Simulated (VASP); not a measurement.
# SiSO3 (P2_1/m) in VASP: a series of runs

Runs on SiSO3. Level: PBE. Tasks: single point.

Program: VASP 6.6.1. These are calculated values, not measurements. Logs are shortened: lines on timing, memory, paths and dates and some standing lists are left out, and cuts for length are marked.

## Step 1: The cell of the first run

Symmetry: P2_1/m, No. 11, monoclinic system. Conventional cell: a = 4.129 Å, b = 5.017 Å, c = 6.067 Å, α = 90.00°, β = 106.02°, γ = 90.00°. Within 2.0 Å of S (site symmetry m) lie 3 O at 1.48 to 1.62 Å. O (site symmetry 1) has 1 S at 1.48 Å within 2.0 Å. Within 2.2 Å of O (site symmetry m) lie 1 S at 1.62 Å. Within 3.6 Å of Si (site symmetry m) lie 9 O at 2.35 to 2.76 Å and 7 S at 3.13 to 3.50 Å.

## Step 2: Single point, PBE

INCAR reads:

```
ALGO = Normal
EDIFF = 1E-6
ENCUT = 600
GGA = PE
GGA_COMPAT = F
ISIF = 2
ISMEAR = -1
LASPH = T
LCHARG = F
LREAL = F
LWAVE = F
NBANDS = 39
NELM = 120
PREC = Accurate
SIGMA = 0.1031
```

KPOINTS reads:

```
k-points
0
Gamma
  3 4 5
```

POSCAR reads:

```
SiSO3
1.0
    4.7246120000      0.0000000000      3.8058630000
    0.0000000000      5.0174840000      0.0000000000
   -1.6021800000      0.0000000000      3.8058630000
S O Si
2 6 2
Direct
    0.3381000000      0.7500000000      0.5866000000
    0.6619000000      0.2500000000      0.4134000000
    0.8283000000      0.0297000000      0.3036000000
    0.1717000000      0.5297000000      0.6964000000
    0.1717000000      0.9703000000      0.6964000000
    0.8283000000      0.4703000000      0.3036000000
    0.6221000000      0.2500000000      0.8169000000
    0.3779000000      0.7500000000      0.1831000000
    0.1979000000      0.2500000000      0.1402000000
    0.8021000000      0.7500000000      0.8598000000
```

Potentials or basis: VASP PAW PBE potentials, release 64 (S, O, Si).

Launch:

```
$ cat potpaw_PBE.64/S/POTCAR potpaw_PBE.64/O/POTCAR potpaw_PBE.64/Si/POTCAR > POTCAR
$ mpirun -np 1 vasp_std > vasp.out
```

OUTCAR:

```text
EDIFF = 1E-6
   ENCUT = 600
   GGA = PE
   ISIF = 2
   ISMEAR = -1
   LASPH = T
   LREAL = F
   NELM = 120
   PREC = Accurate

 ion  position               nearest neighbor table
   1  0.338  0.750  0.587-   4 1.48   5 1.48   8 1.62
   2  0.662  0.250  0.413-   3 1.48   6 1.48   7 1.62
   3  0.828  0.030  0.304-   2 1.48  10 2.35   9 2.42
   4  0.172  0.530  0.696-   1 1.48   9 2.35  10 2.42
   5  0.172  0.970  0.696-   1 1.48   9 2.35  10 2.42
   6  0.828  0.470  0.304-   2 1.48  10 2.35   9 2.42
   7  0.622  0.250  0.817-   2 1.62   9 2.55
   8  0.378  0.750  0.183-   1 1.62  10 2.55
   9  0.198  0.250  0.140-   4 2.35   5 2.35   3 2.42   6 2.42   7 2.55
  10  0.802  0.750  0.860-   3 2.35   6 2.35   5 2.42   4 2.42   8 2.55

  LATTYP: Found a simple monoclinic cell.
 ALAT       =     4.1293551467
 B/A-ratio  =     1.2150768877
 C/A-ratio  =     1.4691980045
 COS(beta)  =    -0.2760209214

  Lattice vectors:

 A1 = (  -1.6021800000,   0.0000000000,   3.8058630000)
 A2 = (   0.0000000000,   5.0174840000,   0.0000000000)
 A3 = (  -4.7246120000,   0.0000000000,  -3.8058630000)

Analysis of symmetry for initial positions (statically):
=====================================================================
 Subroutine PRICEL returns:
 Original cell was already a primitive cell.

 Routine SETGRP: Setting up the symmetry group for a
 simple monoclinic supercell.

 Subroutine GETGRP returns: Found  4 space group operations
 (whereof  2 operations were pure point group operations)
 out of a pool of  4 trial point group operations.

The static configuration has the point symmetry S_2 .
 The point group associated with its full space group is C_2h.

Analysis of symmetry for dynamics (positions and initial velocities):
=====================================================================
 Subroutine PRICEL returns:
 Original cell was already a primitive cell.

 Routine SETGRP: Setting up the symmetry group for a
 simple monoclinic supercell.

 Subroutine GETGRP returns: Found  4 space group operations
 (whereof  2 operations were pure point group operations)
 out of a pool of  4 trial point group operations.

The dynamic configuration has the point symmetry S_2 .
 The point group associated with its full space group is C_2h.
[... 116 lines left out ...]
   EDIFFG = 0.1E-04   stopping-criterion for IOM
   NSW    =      0    number of steps for IOM
   IBRION =     -1    ionic relax: 0-MD 1-quasi-New 2-CG
   NFREE  =      0    steps in history (QN), initial steepest desc. (CG)
   ISIF   =      2    stress and relaxation
   ISYM   =      2    0-nonsym 1-usesym 2-fastsym
   POTIM  = 0.5000    time-step for ionic-motion
   TEBEG  =    0.0;   TEEND  =   0.0 temperature during run
   PSTRESS=    0.0 pullay stress
   NELECT =      56.0000    total number of electrons
   NUPDOWN=      -1.0000    fix difference up-down
   EMIN   =  10.00;   EMAX   =-10.00  energy-range for DOS
   EFERMI =   0.00;   METHOD = LEGACY
   ISMEAR =    -1;   SIGMA  =   0.10  broadening in eV -4-tet -1-fermi 0-gaus
   EFERMI_NEDOS =   21; number of points for ismear=-14 and -15
   IALGO  =     38    algorithm
   IMIX   =      4    mixing-type and parameters
     AMIX     =   0.40;   BMIX     =  1.00
     AMIX_MAG =   1.60;   BMIX_MAG =  1.00
  volume/ion in A,a.u.               =      12.08        81.53
  Fermi-wavevector in a.u.,A,eV,Ry     =   1.266961  2.394209 21.839941  1.605190
  Thomas-Fermi vector in A             =   2.400134
   LORBIT       =      0    0 simple, 1 ext, 2 COOP (PROOUT), +10 PAW based schemes
   GGA     = PE    functional components
   LHFCALC =     F    Hartree Fock is set to
   AEXX    =    0.0000 exact exchange contribution
   IVDW    =     0    specifies the selected vdW correction
   LEPSILON=     F    determine dielectric tensor
   LRPA    =     F    only Hartree local field effects (RPA)
 non-spin polarized calculation
  energy-cutoff  :      600.00
  volume of cell :      120.82
 maximum number of plane-waves:      4060
   NGX = 25   NGY = 21   NGZ = 17

 number of electron      56.0000007 magnetization

 Free energy of the ion-electron system (eV)
  ---------------------------------------------------
  ext. energy  EPLUGINS =         0.00000000
  ---------------------------------------------------
  free energy    TOTEN  =       -55.62685373 eV

  energy without entropy =      -55.62685257  energy(sigma->0) =      -55.62685315

 E-fermi :   6.2299     XC(G=0): -10.3664

 val. band max:        4.8931146221   @ k =   0.0000   0.0000   0.4000
 cond. band min:       7.6984428945   @ k =   0.3333   0.2500   0.0000
 fundamental gap:      2.8053282724
 Fermi energy:         6.2298686630

 k-point     1 :       0.0000    0.0000    0.0000
  band No.  band energies     occupation
      1     -18.9429      2.00000
      2     -18.6595      2.00000
      3     -15.2979      2.00000
      4     -15.0586      2.00000
      5     -13.9795      2.00000
      6     -13.8662      2.00000
[... 997 lines left out ...]
     38      10.7975      0.00000
     39      13.6017      0.00000

------------------------ aborting loop because EDIFF is reached ----------------------------------------

  FORCE on cell =-STRESS in cart. coord.  units (eV):
  Direction    XX          YY          ZZ          XY          YZ          ZX
  --------------------------------------------------------------------------------------
  -------------------------------------------------------------------------------------
  Total        5.3123631     15.3655024     -1.2236641      0.0000000      0.0000000      1.4551336
  in kB       70.4491296    203.7673712    -16.2274427      0.0000000      0.0000000     19.2970419
  external PRESSURE =      85.9963527 kB  Pullay stress =       0.0000000 kB

 VOLUME and BASIS-vectors are now :
 -----------------------------------------------------------------------------
  energy-cutoff  :      600.00
  volume of cell :      120.82
      direct lattice vectors                 reciprocal lattice vectors
     4.724612000  0.000000000  3.805863000     0.158057986  0.000000000  0.066538744
     0.000000000  5.017484000  0.000000000     0.000000000  0.199303077  0.000000000
    -1.602180000  0.000000000  3.805863000    -0.158057986  0.000000000  0.196213751

 POSITION                                       TOTAL-FORCE (eV/Angst)
 -----------------------------------------------------------------------------------
      0.65755      3.76311      3.51928         3.609618      0.000000     -1.395127
      2.46488      1.25437      4.09244        -3.609618      0.000000      1.395127
      3.42697      0.14902      4.30786         1.965078     -3.651397     -0.203561
     -0.30454      2.65776      3.30387        -1.965078     -3.651397      0.203561
     -0.30454      4.86846      3.30387        -1.965078      3.651397      0.203561
      3.42697      2.35972      4.30786         1.965078      3.651397     -0.203561
      1.63036      1.25437      5.47664         0.453375      0.000000     -1.700359
      1.49207      3.76311      2.13509        -0.453375      0.000000      1.700359
      0.71038      1.25437      1.28676         0.715915      0.000000     -0.516949
      2.41206      3.76311      6.32496        -0.715915      0.000000      0.516949
 -----------------------------------------------------------------------------------
    total drift:                               -0.000000      0.000000      0.000000

  FREE ENERGIE OF THE ION-ELECTRON SYSTEM (eV)
  ---------------------------------------------------
  free  energy   TOTEN  =       -55.6268537260 eV

  energy  without entropy=      -55.6268525709  energy(sigma->0) =      -55.62685315
```

OSZICAR:

```text
N       E                     dE             d eps       ncg     rms          rms(c)
DAV:   1     0.337333167927E+03    0.33733E+03   -0.31549E+04  1872   0.150E+03
DAV:   2    -0.380673263454E+02   -0.37540E+03   -0.36025E+03  2342   0.299E+02
DAV:   3    -0.635902082737E+02   -0.25523E+02   -0.25242E+02  2232   0.812E+01
DAV:   4    -0.639529794650E+02   -0.36277E+00   -0.36198E+00  2294   0.102E+01
DAV:   5    -0.639588868935E+02   -0.59074E-02   -0.59062E-02  2274   0.124E+00    0.574E+01
DAV:   6    -0.555945973882E+02    0.83643E+01   -0.35023E+01  2019   0.331E+01    0.302E+01
DAV:   7    -0.556398312729E+02   -0.45234E-01   -0.29287E+00  2103   0.948E+00    0.127E+01
DAV:   8    -0.556296052342E+02    0.10226E-01   -0.16330E-01  2357   0.262E+00    0.164E+00
DAV:   9    -0.556257896640E+02    0.38156E-02   -0.38216E-02  2325   0.115E+00    0.756E-01
DAV:  10    -0.556267055149E+02   -0.91585E-03   -0.51156E-03  2355   0.390E-01    0.335E-01
DAV:  11    -0.556268449352E+02   -0.13942E-03   -0.14895E-03  2389   0.291E-01    0.841E-02
DAV:  12    -0.556268502034E+02   -0.52682E-05   -0.23225E-04  2369   0.993E-02    0.319E-02
DAV:  13    -0.556268489265E+02    0.12769E-05   -0.92904E-05  2123   0.554E-02    0.218E-02
DAV:  14    -0.556268535215E+02   -0.45949E-05   -0.71527E-06  2188   0.157E-02    0.872E-03
DAV:  15    -0.556268537260E+02   -0.20455E-06   -0.77858E-07  1559   0.505E-03
   1 F= -.55626854E+02 E0= -.55626853E+02  d E =-.115517E-05
```

It took 1.8 min on 1 thread of Intel Xeon 8481C, shared host; peak memory 0.31 GiB.

Results:

- Free energy: -55.6269 eV
- Pressure: 8.6 GPa
- Largest force: 4.152 eV/Å
- Band gap on the k mesh: 2.81 eV (least direct gap 2.82 eV)

Forces on the atoms (eV/Å):
```
S    3.610  0.000 -1.395
S   -3.610  0.000  1.395
O    1.965 -3.651 -0.204
O   -1.965 -3.651  0.204
O   -1.965  3.651  0.204
O    1.965  3.651 -0.204
O    0.453  0.000 -1.700
O   -0.453  0.000  1.700
Si   0.716  0.000 -0.517
Si  -0.716  0.000  0.517
```

Stress tensor (GPa, compression positive):
```
 7.04  0.00  1.93
 0.00 20.38  0.00
 1.93  0.00 -1.62
```

Caveat: the stress differs along the axes, from -2 to 20 GPa; forces of over 1 eV/Å act on the atoms, so gaps and moduli don't describe the material at rest. A k mesh can miss the band edges.

## Step 3: Single point, PBE

INCAR reads:

```
SYSTEM = SiSO3
PREC = Accurate
ENCUT = 600
EDIFF = 1E-6
ISMEAR = 1
SIGMA = 0.1
LREAL = .FALSE.
LASPH = .TRUE.
NELM = 120
ALGO = Normal
ISIF = 2
LWAVE = .FALSE.
LCHARG = .FALSE.
GGA = PE
NBANDS = 39
GGA_COMPAT = .FALSE.
```

KPOINTS reads:

```
regular mesh
0
G
  3 4 5
  0 0 0
```

POSCAR is that of step 2.

Potentials or basis: VASP PAW PBE potentials, release 64 (S, O, Si).

Launch:

```
$ cat potpaw_PBE.64/S/POTCAR potpaw_PBE.64/O/POTCAR potpaw_PBE.64/Si/POTCAR > POTCAR
$ mpirun -np 1 vasp_std > vasp.out
```

OUTCAR:

```text
SYSTEM = SiSO3
   PREC = Accurate
   ENCUT = 600
   EDIFF = 1E-6
   ISMEAR = 1
   LREAL = .FALSE.
   LASPH = .TRUE.
   NELM = 120
   ISIF = 2
   GGA = PE

 ion  position               nearest neighbor table
   1  0.338  0.750  0.587-   4 1.48   5 1.48   8 1.62
   2  0.662  0.250  0.413-   3 1.48   6 1.48   7 1.62
   3  0.828  0.030  0.304-   2 1.48  10 2.35   9 2.42
   4  0.172  0.530  0.696-   1 1.48   9 2.35  10 2.42
   5  0.172  0.970  0.696-   1 1.48   9 2.35  10 2.42
   6  0.828  0.470  0.304-   2 1.48  10 2.35   9 2.42
   7  0.622  0.250  0.817-   2 1.62   9 2.55
[... 1229 lines left out ...]
  in kB       70.4353071    203.7372078    -16.1800272      0.0000000      0.0000000     19.2990592
  external PRESSURE =      85.9974959 kB  Pullay stress =       0.0000000 kB

 VOLUME and BASIS-vectors are now :
 -----------------------------------------------------------------------------
  energy-cutoff  :      600.00
  volume of cell :      120.82
      direct lattice vectors                 reciprocal lattice vectors
     4.724612000  0.000000000  3.805863000     0.158057986  0.000000000  0.066538744
     0.000000000  5.017484000  0.000000000     0.000000000  0.199303077  0.000000000
    -1.602180000  0.000000000  3.805863000    -0.158057986  0.000000000  0.196213751

 POSITION                                       TOTAL-FORCE (eV/Angst)
 -----------------------------------------------------------------------------------
      0.65755      3.76311      3.51928         3.608060     -0.000000     -1.395143
      2.46488      1.25437      4.09244        -3.608060     -0.000000      1.395143
      3.42697      0.14902      4.30786         1.964397     -3.651028     -0.203781
     -0.30454      2.65776      3.30387        -1.964397     -3.651028      0.203781
     -0.30454      4.86846      3.30387        -1.964397      3.651028      0.203781
      3.42697      2.35972      4.30786         1.964397      3.651028     -0.203781
      1.63036      1.25437      5.47664         0.453014     -0.000000     -1.700787
      1.49207      3.76311      2.13509        -0.453014     -0.000000      1.700787
      0.71038      1.25437      1.28676         0.715725     -0.000000     -0.516692
      2.41206      3.76311      6.32496        -0.715725     -0.000000      0.516692
 -----------------------------------------------------------------------------------
    total drift:                               -0.000000      0.000000      0.000000

  FREE ENERGIE OF THE ION-ELECTRON SYSTEM (eV)
  ---------------------------------------------------
  free  energy   TOTEN  =       -55.6264365507 eV

  energy  without entropy=      -55.6271284324  energy(sigma->0) =      -55.62666718
```

stdout:

```text
POSCAR found type information on POSCAR S O Si
 POSCAR found :  3 types and      10 ions
 scaLAPACK will be used
 LDA part: xc-table for (Slater+PW92), standard interpolation
 POSCAR, INCAR and KPOINTS ok, starting setup
 FFT: planning ... GRIDC
 FFT: planning ... GRID_SOFT
 FFT: planning ... GRID
 WAVECAR not read
 entering main loop
```

Run time: 98 s. Hardware: 1 thread of Intel Xeon 8481C, shared host; peak memory 0.31 GiB.

What came out:

| Property | Result |
| --- | --- |
| Free energy | -55.6264 eV |
| Pressure | 8.6 GPa |
| Largest force | 4.151 eV/Å |
| Band gap on the k mesh | 2.81 eV (least direct gap 2.82 eV) |

Forces on the atoms (eV/Å):
```
S    3.608  0.000 -1.395
S   -3.608  0.000  1.395
O    1.964 -3.651 -0.204
O   -1.964 -3.651  0.204
O   -1.964  3.651  0.204
O    1.964  3.651 -0.204
O    0.453  0.000 -1.701
O   -0.453  0.000  1.701
Si   0.716  0.000 -0.517
Si  -0.716  0.000  0.517
```

Stress tensor (GPa, compression positive):
```
 7.04  0.00  1.93
 0.00 20.37  0.00
 1.93  0.00 -1.62
```

Caveat: the stress differs along the axes, from -2 to 20 GPa; forces of over 1 eV/Å act on the atoms, so gaps and moduli don't describe the material at rest.
